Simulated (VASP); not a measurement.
# Tc (P-3m1) in VASP: a series of runs

Runs on Tc. Level: PBE. Tasks: single point, relaxation of the atoms.

All numbers are computed with VASP 6.6.1; they aren't measurements. Logs are shortened: lines on timing, memory, paths and dates and some standing lists are left out, and cuts for length are marked.

**1. The cell of the first run**

The structure is trigonal, space group P-3m1 (No. 164). Conventional cell: a = 2.740 Å, b = 2.740 Å, c = 4.398 Å, α = 90.00°, β = 90.00°, γ = 120.00°. Tc (site symmetry 3m) has 12 Tc at 2.64 to 2.78 Å within 3.5 Å.

**2. Single point, PBE**

Contents of INCAR:

```
SYSTEM = Tc
PREC = Accurate
ENCUT = 500
EDIFF = 1E-6
ISMEAR = 1
SIGMA = 0.15
LREAL = .False.
LASPH = .True.
NELM = 120
ALGO = Normal
ISIF = 2
LWAVE = .False.
LCHARG = .False.
GGA = PE
NBANDS = 20
GGA_COMPAT = .False.
```

Contents of KPOINTS:

```
Automatic mesh
0
Gamma
  7 7 4
  0 0 0
```

Contents of POSCAR:

```
Tc
1.0
    2.7400002273      0.0000000000      0.0000000000
   -1.3700001136      2.3729098032      0.0000000000
    0.0000000000      0.0000000000      4.3980000000
Tc
2
Direct
    0.3333333333      0.6666666667      0.2713940226
    0.6666666667      0.3333333333      0.7513439774
```

Potentials or basis: VASP PAW PBE potentials, release 64 (Tc_pv).

On the command line:

```bash
cat potpaw_PBE.64/Tc_pv/POTCAR > POTCAR
mpirun -np 1 vasp_std > vasp.out
```

OUTCAR:

```text
SYSTEM = Tc
   PREC = Accurate
   ENCUT = 500
   EDIFF = 1E-6
   ISMEAR = 1
   LREAL = .False.
   LASPH = .True.
   NELM = 120
   ISIF = 2
   GGA = PE

 ion  position               nearest neighbor table
   1  0.333  0.667  0.271-   2 2.64   2 2.64   2 2.64   2 2.78   2 2.78   2 2.78
   2  0.667  0.333  0.751-   1 2.64   1 2.64   1 2.64   1 2.78   1 2.78   1 2.78

  LATTYP: Found a hexagonal cell.
 ALAT       =     2.7400002273
 C/A-ratio  =     1.6051093559

  Lattice vectors:

 A1 = (   2.7400002273,   0.0000000000,   0.0000000000)
 A2 = (  -1.3700001136,   2.3729098032,   0.0000000000)
 A3 = (   0.0000000000,   0.0000000000,   4.3980000000)

Analysis of symmetry for initial positions (statically):
=====================================================================
 Subroutine PRICEL returns:
 Original cell was already a primitive cell.

 Routine SETGRP: Setting up the symmetry group for a
 hexagonal supercell.

 Subroutine GETGRP returns: Found 12 space group operations
 (whereof  6 operations were pure point group operations)
 out of a pool of 24 trial point group operations.

The static configuration has the point symmetry C_3v.
 The point group associated with its full space group is D_3d.

Analysis of symmetry for dynamics (positions and initial velocities):
=====================================================================
 Subroutine PRICEL returns:
 Original cell was already a primitive cell.

 Routine SETGRP: Setting up the symmetry group for a
 hexagonal supercell.

 Subroutine GETGRP returns: Found 12 space group operations
 (whereof  6 operations were pure point group operations)
 out of a pool of 24 trial point group operations.

The dynamic configuration has the point symmetry C_3v.
 The point group associated with its full space group is D_3d.

 Subroutine INISYM returns: Found 12 space group operations
 (whereof  6 operations are pure point group operations),
 and found     1 'primitive' translations

----------------------------------------------------------------------------------------

                                     Primitive cell

  volume of cell :      28.5948

  direct lattice vectors                    reciprocal lattice vectors
     2.740000227  0.000000000  0.000000000     0.364963473  0.210711760  0.000000000
    -1.370000114  2.372909803  0.000000000     0.000000000  0.421423519  0.000000000
     0.000000000  0.000000000  4.398000000     0.000000000  0.000000000  0.227376080

  length of vectors
     2.740000227  2.740000227  4.398000000     0.421423519  0.421423519  0.227376080

  position of ions in fractional coordinates (direct lattice)
     0.333333333  0.666666667  0.271394023
     0.666666667  0.333333333  0.751343977

  ion indices of the primitive-cell ions
   primitive index   ion index
                 1           1
                 2           2

----------------------------------------------------------------------------------------

 KPOINTS: Automatic mesh

Automatic generation of k-mesh.
 Grid dimensions read from file:
 generate k-points for:    7    7    4

 Generating k-lattice:

  Cartesian coordinates                     Fractional coordinates (reciprocal lattice)
     0.052137639  0.030101680  0.000000000     0.142857143 -0.000000000  0.000000000
     0.000000000  0.060203360  0.000000000     0.000000000  0.142857143  0.000000000
     0.000000000  0.000000000  0.056844020     0.000000000  0.000000000  0.250000000

  Length of vectors
     0.060203360  0.060203360  0.056844020

  Shift w.r.t. Gamma in fractional coordinates (k-lattice)
     0.000000000  0.000000000  0.000000000

 Subroutine IBZKPT returns following result:
 ===========================================

 Found     28 irreducible k-points:

 Following reciprocal coordinates:
            Coordinates               Weight
  0.000000  0.000000  0.000000      1.000000
  0.142857  0.000000  0.000000      6.000000
  0.285714  0.000000  0.000000      6.000000
  0.428571 -0.000000  0.000000      6.000000
  0.142857  0.142857  0.000000      6.000000
  0.285714  0.142857  0.000000     12.000000
[... 16 lines left out ...]
  0.285714  0.000000  0.500000      6.000000
  0.428571 -0.000000  0.500000      6.000000
 [... further k-points ...]
   k-points           NKPTS =     28   k-points in BZ     NKDIM =     28   number of bands    NBANDS=     20
   number of dos      NEDOS =    301   number of ions     NIONS =      2
   total plane-waves  NPLWV =  12800
   dimension x,y,z NGX =    20 NGY =   20 NGZ =   32
   dimension x,y,z NGXF=    40 NGYF=   40 NGZF=   64
   ions per type =               2
   NGX,Y,Z   is equivalent  to a cutoff of  12.13, 12.13, 12.10 a.u.
   NGXF,Y,Z  is equivalent  to a cutoff of  24.27, 24.27, 24.19 a.u.
 SYSTEM =  Tc
   PREC   = accura    normal or accurate (medium, high low for compatibility)
   ISTART =      0    job   : 0-new  1-cont  2-samecut
   ICHARG =      2    charge: 1-file 2-atom 10-const
   ISPIN  =      1    spin polarized calculation?
   LNONCOLLINEAR =      F non collinear calculations
   LSORBIT =      F    spin-orbit coupling
   LASPH  =      T    aspherical Exc in radial PAW
   ENCUT  =  500.0 eV  36.75 Ry    6.06 a.u.   5.00  5.00  8.02*2*pi/ulx,y,z
   NELM   =    120;   NELMIN=  2; NELMDL= -5     # of ELM steps
   EDIFF  = 0.1E-05   stopping-criterion for ELM
   LREAL  =      F    real-space projection
   EDIFFG = 0.1E-04   stopping-criterion for IOM
   NSW    =      0    number of steps for IOM
   IBRION =     -1    ionic relax: 0-MD 1-quasi-New 2-CG
   NFREE  =      0    steps in history (QN), initial steepest desc. (CG)
   ISIF   =      2    stress and relaxation
   ISYM   =      2    0-nonsym 1-usesym 2-fastsym
   POTIM  = 0.5000    time-step for ionic-motion
   TEBEG  =    0.0;   TEEND  =   0.0 temperature during run
   PSTRESS=    0.0 pullay stress
   NELECT =      26.0000    total number of electrons
   NUPDOWN=      -1.0000    fix difference up-down
   EMIN   =  10.00;   EMAX   =-10.00  energy-range for DOS
   EFERMI =   0.00;   METHOD = LEGACY
   ISMEAR =     1;   SIGMA  =   0.15  broadening in eV -4-tet -1-fermi 0-gaus
   EFERMI_NEDOS =   21; number of points for ismear=-14 and -15
   IALGO  =     38    algorithm
   IMIX   =      4    mixing-type and parameters
     AMIX     =   0.40;   BMIX     =  1.00
     AMIX_MAG =   1.60;   BMIX_MAG =  1.00
  volume/ion in A,a.u.               =      14.30        96.48
  Fermi-wavevector in a.u.,A,eV,Ry     =   1.586002  2.997108 34.224105  2.515401
  Thomas-Fermi vector in A             =   2.685380
   LORBIT       =      0    0 simple, 1 ext, 2 COOP (PROOUT), +10 PAW based schemes
   GGA     = PE    functional components
   LHFCALC =     F    Hartree Fock is set to
   AEXX    =    0.0000 exact exchange contribution
   IVDW    =     0    specifies the selected vdW correction
   LEPSILON=     F    determine dielectric tensor
   LRPA    =     F    only Hartree local field effects (RPA)
 non-spin polarized calculation
 Methfessel and Paxton  Order N= 1 SIGMA  =   0.15
  energy-cutoff  :      500.00
  volume of cell :       28.59
 maximum number of plane-waves:       748
   NGX =  9   NGY =  9   NGZ = 17

 number of electron      25.9999998 magnetization

 Free energy of the ion-electron system (eV)
  ---------------------------------------------------
  ext. energy  EPLUGINS =         0.00000000
  ---------------------------------------------------
  free energy    TOTEN  =       -20.71020620 eV

  energy without entropy =      -20.70911376  energy(sigma->0) =      -20.70984205

 E-fermi :  12.6275     XC(G=0): -13.7971

 val. band max:       12.6150084784   @ k =   0.0000   0.0000   0.0000
 cond. band min:      12.6432878402   @ k =   0.2857   0.0000   0.5000
 fundamental gap:      0.0282793618
 Fermi energy:        12.6275044634

 k-point     1 :       0.0000    0.0000    0.0000
  band No.  band energies     occupation
      1     -26.7947      2.00000
      2     -25.6838      2.00000
      3     -25.6838      2.00000
      4     -25.4882      2.00000
      5     -25.4882      2.00000
      6     -25.4381      2.00000
[... 12 lines left out ...]
     19      23.5662      0.00000
     20      26.9657      0.00000

 k-point     2 :       0.1429    0.0000    0.0000
  band No.  band energies     occupation
      1     -26.7144      2.00000
      2     -25.8682      2.00000
      3     -25.7418      2.00000
      4     -25.6713      2.00000
      5     -25.5136      2.00000
      6     -25.4694      2.00000
[... 12 lines left out ...]
     19      23.4975      0.00000
     20      28.2763      0.00000

 k-point     3 :       0.2857    0.0000    0.0000
  band No.  band energies     occupation
      1     -26.5136      2.00000
      2     -26.2707      2.00000
      3     -26.0530      2.00000
      4     -25.8639      2.00000
      5     -25.5770      2.00000
      6     -25.5749      2.00000
[... 12 lines left out ...]
     19      23.1392      0.00000
     20      26.4331      0.00000

 k-point     4 :       0.4286   -0.0000    0.0000
  band No.  band energies     occupation
      1     -26.5950      2.00000
      2     -26.4138      2.00000
      3     -26.2052      2.00000
      4     -25.9564      2.00000
      5     -25.7267      2.00000
      6     -25.6312      2.00000
[... 12 lines left out ...]
     19      23.6949      0.00000
     20      24.7819      0.00000

 k-point     5 :       0.1429    0.1429    0.0000
  band No.  band energies     occupation
      1     -26.5719      2.00000
      2     -26.0958      2.00000
      3     -26.0265      2.00000
      4     -25.7790      2.00000
      5     -25.6044      2.00000
      6     -25.5388      2.00000
[... 12 lines left out ...]
     19      23.3041      0.00000
     20      28.2606      0.00000
[... 353 lines left out ...]
      6     -25.5553      2.00000
[... 12 lines left out ...]
     19      26.1738      0.00000
     20      26.9878      0.00000

 k-point    22 :       0.1429    0.0000    0.5000
  band No.  band energies     occupation
      1     -26.2930      2.00000
      2     -26.0873      2.00000
      3     -25.6955      2.00000
      4     -25.6779      2.00000
      5     -25.6640      2.00000
      6     -25.5929      2.00000
[... 12 lines left out ...]
     19      27.2030      0.00000
     20      27.8916      0.00000

 k-point    23 :       0.2857    0.0000    0.5000
  band No.  band energies     occupation
      1     -26.4476      2.00000
      2     -26.3947      2.00000
      3     -25.8314      2.00000
      4     -25.7656      2.00000
      5     -25.7402      2.00000
      6     -25.6781      2.00000
[... 12 lines left out ...]
     19      27.2181      0.00000
     20      28.1619      0.00000

 k-point    24 :       0.4286   -0.0000    0.5000
  band No.  band energies     occupation
      1     -26.6873      2.00000
      2     -26.6593      2.00000
      3     -25.8449      2.00000
      4     -25.8226      2.00000
      5     -25.7516      2.00000
      6     -25.7465      2.00000
[... 12 lines left out ...]
     19      24.4203      0.00000
     20      25.1572      0.00000

 [... further k-points ...]
[... 5 lines left out ...]
  --------------------------------------------------------------------------------------
  -------------------------------------------------------------------------------------
  Total        0.4047129      0.4047129      0.9055175      0.0000000     -0.0000000     -0.0000000
  in kB       22.6762179     22.6762179     50.7364847      0.0000000     -0.0000000     -0.0000000
  external PRESSURE =      32.0296401 kB  Pullay stress =       0.0000000 kB

 VOLUME and BASIS-vectors are now :
 -----------------------------------------------------------------------------
  energy-cutoff  :      500.00
  volume of cell :       28.59
      direct lattice vectors                 reciprocal lattice vectors
     2.740000227  0.000000000  0.000000000     0.364963473  0.210711760  0.000000000
    -1.370000114  2.372909803  0.000000000     0.000000000  0.421423519  0.000000000
     0.000000000  0.000000000  4.398000000     0.000000000  0.000000000  0.227376080

 POSITION                                       TOTAL-FORCE (eV/Angst)
 -----------------------------------------------------------------------------------
     -0.00000      1.58194      1.19359         0.000000      0.000000     -0.009408
      1.37000      0.79097      3.30441        -0.000000     -0.000000      0.009408
 -----------------------------------------------------------------------------------
    total drift:                               -0.000000      0.000000      0.000025

  FREE ENERGIE OF THE ION-ELECTRON SYSTEM (eV)
  ---------------------------------------------------
  free  energy   TOTEN  =       -20.7102061994 eV

  energy  without entropy=      -20.7091137643  energy(sigma->0) =      -20.70984205
```

Run time: 8.6 s. Hardware: 1 thread of AMD EPYC 7R43 (Zen 3), shared host; peak memory 0.11 GiB.

Results:

```yaml
Free_energy: -20.7102 eV
Pressure: 3.2 GPa
Largest_force: 0.009 eV/Å
Band_gap_on_the_k_mesh: zero (bands 13 and 14 overlap by 2.77 eV)
```

Forces on the atoms (eV/Å):
```
Tc   0.000  0.000 -0.009
Tc   0.000  0.000  0.009
```

Stress tensor (GPa, compression positive):
```
2.27 0.00 0.00
0.00 2.27 0.00
0.00 0.00 5.07
```

Caveat: the k points lie up to 0.38 Å⁻¹ apart, too coarse for converged energies and pressures of a metal.

(Part 1 of 2 ends here.)

The gap in the log of VASP goes by the Fermi energy; the results here count the filled bands.